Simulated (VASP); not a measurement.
Wanted: the native input for a VASP 6.6.1 run.

| Item | Value |
| --- | --- |
| Task | single point |
| Functional | PBE |
| Dispersion | D3(BJ) |
| Potentials or basis | VASP PAW PBE potentials, release 64 (Al, P, Cl) |
| Cutoff | 400 eV |
| k mesh | 9 × 9 × 1 |
| Occupations | gaussian, width 0.02 eV |
| Spin | no spin polarisation |
| Dipole correction | yes |
| Further INCAR settings | ALGO = Normal; EDIFF = 1e-06; NBANDS = 19; NELMDL = -8 |

The structure of AlPCl2 lies in POSCAR:

```
AlPCl2
1.0
    3.9300000000      0.0000000000      0.0000000000
   -1.9650000000      3.4034798369      0.0000000000
    0.0000000000      0.0000000000     33.9600000000
Al P Cl
1 1 2
Direct
    0.3333333333      0.6666666667      0.4830936174
    0.6666666667      0.3333333333      0.4608849186
    0.3333333333      0.6666666667      0.5437859067
    0.6666666667      0.3333333333      0.4009413837
```

One way to write it, as run:

INCAR

```
  ALGO = Normal
  DIPOL = 0.5 0.5 0.472
  EDIFF = 1E-6
  ENCUT = 400
  GGA = PE
  GGA_COMPAT = False
  IDIPOL = 3
  ISIF = 2
  ISMEAR = 0
  IVDW = 12
  LASPH = True
  LCHARG = True
  LDIPOL = True
  LELF = True
  LREAL = False
  LVACPOTAV = True
  LVHAR = True
  LWAVE = False
  NBANDS = 19
  NELM = 120
  NELMDL = -8
  PREC = Accurate
  SIGMA = 0.02
```

KPOINTS

```
k-points
0
Gamma
  9 9 1
```

Potentials or basis: VASP PAW PBE potentials, release 64 (Al, P, Cl).

Command:

```bash
$ cat potpaw_PBE.64/Al/POTCAR potpaw_PBE.64/P/POTCAR potpaw_PBE.64/Cl/POTCAR > POTCAR
$ mpirun -np 1 vasp_std > vasp.out
```

Results of the run:

```
Largest force              : 0.651 eV/Å
Band gap on the k mesh     : 1.89 eV
Dispersion energy per atom : -0.170 eV
```

It took 110 s on 1 thread of Intel Xeon 8481C (shared host), peak memory 0.47 GiB.
